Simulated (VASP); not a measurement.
Set up this calculation in VASP 6.6.1, as the native input.

```yaml
Task: single point
Functional: LDA
Potentials_or_basis: VASP PAW LDA potentials, release 64 (Ti_sv, As)
Cutoff: 500 eV
k_mesh: 9 × 9 × 3
Occupations: fermi-dirac, width 0.1 eV
Spin: no spin polarisation
Dipole_correction: no
Further_INCAR_settings: ALGO = Normal; EDIFF = 1e-06; NBANDS = 44
```

The structure of TiAs lies in POSCAR:

```
TiAs
1.0
    3.7905206944      0.0000000000      0.0000000000
   -1.8952603472      3.2826843862      0.0000000000
    0.0000000000      0.0000000000     12.7735354906
Ti As
4 4
Direct
    0.3333333333      0.6666666667      0.1250000000
    0.6666666667      0.3333333333      0.6250000000
    0.3333333333      0.6666666667      0.3750000000
    0.6666666667      0.3333333333      0.8750000000
    0.0000000000      0.0000000000      0.0000000000
    0.0000000000      0.0000000000      0.5000000000
    0.3333333333      0.6666666667      0.7500000000
    0.6666666667      0.3333333333      0.2500000000
```

One way to write it, as run:

INCAR

```
  PREC = Accurate
  ENCUT = 500
  EDIFF = 1E-6
  ISMEAR = -1
  SIGMA = 0.1
  LREAL = False
  LASPH = True
  NELM = 120
  ALGO = Normal
  ISIF = 2
  LWAVE = False
  LCHARG = False
  GGA = CA
  NBANDS = 44
  GGA_COMPAT = False
```

KPOINTS

```
regular mesh
0
Gamma
  9 9 3
```

Potentials or basis: VASP PAW LDA potentials, release 64 (Ti_sv, As).

Command:

```bash
$ cat potpaw_LDA.64/Ti_sv/POTCAR potpaw_LDA.64/As/POTCAR > POTCAR
$ mpirun -np 1 vasp_std > vasp.out
```

It gave:

| Property | Result |
| --- | --- |
| Pressure | -17.1 GPa |
| Largest force | 0.527 eV/Å |
| Band gap on the k mesh | zero (bands 34 and 35 overlap by 0.58 eV) |

Caveat: the cell stands under tension.

Wall time 3.9 min on 1 thread of Intel Xeon 8481C, on a shared host, peak memory 0.28 GiB.
